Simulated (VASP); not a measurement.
Here is a VASP 6.6.1 calculation.

POSCAR

```
FeO
1.0
    2.6317637929      0.0000000000      0.0000000000
    0.0000000000      2.6317637929      0.0000000000
    0.0000000000      0.0000000000      2.6317637929
Fe O
1 1
Direct
    0.0000000000      0.0000000000      0.0000000000
    0.5000000000      0.5000000000      0.5000000000
```

Contents of INCAR.step1:

```
SYSTEM = FeO
  ALGO = Normal
  EDIFF = 1E-5
  ENCUT = 520
  GGA = PE
  GGA_COMPAT = .False.
  ISIF = 2
  ISMEAR = -1
  ISPIN = 2
  LASPH = .True.
  LCHARG = .False.
  LMAXMIX = 4
  LORBIT = 11
  LREAL = .False.
  LWAVE = .True.
  MAGMOM = 3 0
  NBANDS = 18
  NELM = 200
  PREC = Accurate
  SIGMA = 0.05
```

Contents of INCAR.step2:

```
SYSTEM = FeO
  AEXX = 1.0
  AGGAC = 0.0
  ALDAC = 0.0
  ALGO = Normal
  EDIFF = 1E-6
  ENCUT = 520
  GGA = PE
  GGA_COMPAT = .False.
  ISIF = 2
  ISMEAR = -1
  ISPIN = 2
  ISTART = 1
  LASPH = .True.
  LCHARG = .False.
  LHFCALC = .True.
  LMAXMIX = 4
  LORBIT = 11
  LREAL = .False.
  LWAVE = .False.
  MAGMOM = 3 0
  NBANDS = 18
  NELM = 200
  PREC = Accurate
  PRECFOCK = Normal
  SIGMA = 0.05
```

File KPOINTS:

```
k-points
0
Gamma
  5 5 5
  0 0 0
```

Potentials or basis: VASP PAW PBE potentials, release 64 (Fe, O).

The run is started by

```sh
$ cat potpaw_PBE.64/Fe/POTCAR potpaw_PBE.64/O/POTCAR > POTCAR
$ cp INCAR.step1 INCAR
$ mpirun -np 1 vasp_std > vasp.out
$ cp INCAR.step2 INCAR
$ mpirun -np 1 vasp_std > vasp.out
```

Task: Estimate the pressure.

Result: 1.4 GPa.

Task: Predict the band gap on the k mesh.

Result: Zero (filled and empty bands overlap).

Task: Predict the site moments.

Result: Fe +3.75; O +0.24 μB.

Task: Predict the net moment.

Result: 4.00 μB per cell.

Caveat: the k points lie up to 0.48 Å⁻¹ apart, too coarse for converged energies and pressures of a metal; the PAW data sets were made with another functional, which shifts forces and pressure a little; a cell with one magnetic atom can't hold antiferromagnetic order, which such compounds often take.

The HF single point behind this (2 atoms in its input) took 32 min of wall time on one MPI rank of virtual AMD Turin. The host was shared, so the time is rough.
